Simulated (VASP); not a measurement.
# BN: single point with PBE

Crystal: BN.

```xyz
4
Lattice="2.5969 0.0000 0.0000 -1.2984 2.2489 0.0000 0.0000 0.0000 4.0882" Properties=species:S:1:pos:R:3 pbc="T T T"
B     1.2984    0.7496    4.0874
B     0.0000    1.4993    2.0433
N     1.2984    0.7496    2.7979
N     0.0000    1.4993    0.7538
```

This cell differs from its parent crystal: atoms shifted along a free coordinate, c/a of the conventional cell at fixed volume 1.5743.

```json
{
 "Program": "VASP 6.6.1",
 "Task": "single point",
 "Functional": "PBE",
 "Potentials or basis": "VASP PAW PBE potentials, release 64 (B, N)",
 "Cutoff": "600 eV",
 "k mesh": "12 × 12 × 6",
 "Occupations": "gaussian, width 0.05 eV",
 "Spin": "no spin polarisation",
 "Dipole correction": "no",
 "Further INCAR settings": "ALGO = Normal; EDIFF = 1e-06; NBANDS = 16"
}
```

```yaml
Pressure: 35.2 GPa
Largest_force: 10.755 eV/Å
Band_gap_on_the_k_mesh: 1.95 eV (least direct gap 5.64 eV)
```

Forces on the atoms (eV/Å):
```
B     0.000   0.000  10.755
B     0.000   0.000  10.755
N     0.000   0.000 -10.755
N     0.000   0.000 -10.755
```

Stress tensor (GPa, compression positive):
```
 -7.77   0.00   0.00
  0.00  -7.77   0.00
  0.00   0.00 121.28
```

Levels at points of the mesh, in eV from the valence-band top:
| k point | band 4 | band 5 | band 6 | band 7 | band 8 | band 9 | band 10 | band 11 | band 12 | band 13 |
| --- | --- | --- | --- | --- | --- | --- | --- | --- | --- | --- |
| (0.00, 0.00, 0.00) | -3.77 | -3.06 | -3.06 | 0.00 | 0.00 | 6.77 | 6.77 | 8.17 | 8.63 | 11.92 |
| (0.50, 0.00, 0.00) | -7.97 | -7.65 | -6.36 | -5.65 | -1.13 | 5.19 | 5.67 | 6.37 | 9.74 | 14.46 |
| (0.00, 0.00, 0.50) | -7.36 | -1.79 | -1.79 | -1.79 | -1.79 | 8.32 | 8.32 | 9.06 | 9.06 | 9.06 |
| (0.50, 0.00, 0.50) | -10.59 | -5.12 | -5.12 | -3.98 | -3.98 | 5.38 | 5.38 | 10.29 | 10.29 | 11.58 |

Run time: 33 s on 1 thread of Intel(R) Xeon(R) Processor (Emerald Rapids), with other jobs on the host, peak memory 0.16 GiB.

Caveat: the stress differs along the axes, from -8 to 121 GPa; forces of over 1 eV/Å act on the atoms, so gaps and moduli don't describe the material at rest. A k mesh can miss the band edges.
